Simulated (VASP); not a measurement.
NaI:

```
CELL_PARAMETERS angstrom
4.04054 0.00000 0.00000
0.00000 4.04054 0.00000
0.00000 0.00000 4.04054
ATOMIC_POSITIONS crystal
Na 0.00000 0.00000 0.00000
I 0.50000 0.50000 0.50000
```

Base run:

* Program: VASP 6.6.1
* Functional: PBE
* Potentials or basis: VASP PAW PBE potentials, release 64 (Na_pv, I)
* Cutoff: 500 eV
* k mesh: 4 × 4 × 4
* Occupations: gaussian, width 0.01 eV
* Spin: no spin polarisation

Its results: band gap on the k mesh 2.29 eV (least direct gap 2.78 eV); pressure 0.5 GPa.

**Question.** The run is repeated on the same cell with these changes: functional from PBE to PBEsol; k mesh from 4 × 4 × 4 to 2 × 2 × 2. What comes out?

**Answer.** Band gap on the k mesh 2.01 eV (least direct gap 2.48 eV); pressure 3.5 GPa.

Several settings changed at once.

Caveats: some runs use coarse meshes; spin-orbit coupling is left out, which moves the levels of the heavy elements; the PAW data sets were made with another functional, which shifts forces and pressure a little (at least some runs).

A k mesh can miss the band edges.

Wall-clock times with 2 atoms in the input: PBEsol single point, 2.6 s; PBE single point, 3.8 s. They ran on one MPI rank of AMD EPYC 9R45 (Zen 5). Launch command: `mpirun -np 1 vasp_std > vasp.out`. The times give a sense of scale, and aren't a controlled comparison. The hosts were shared, so the times are rough.
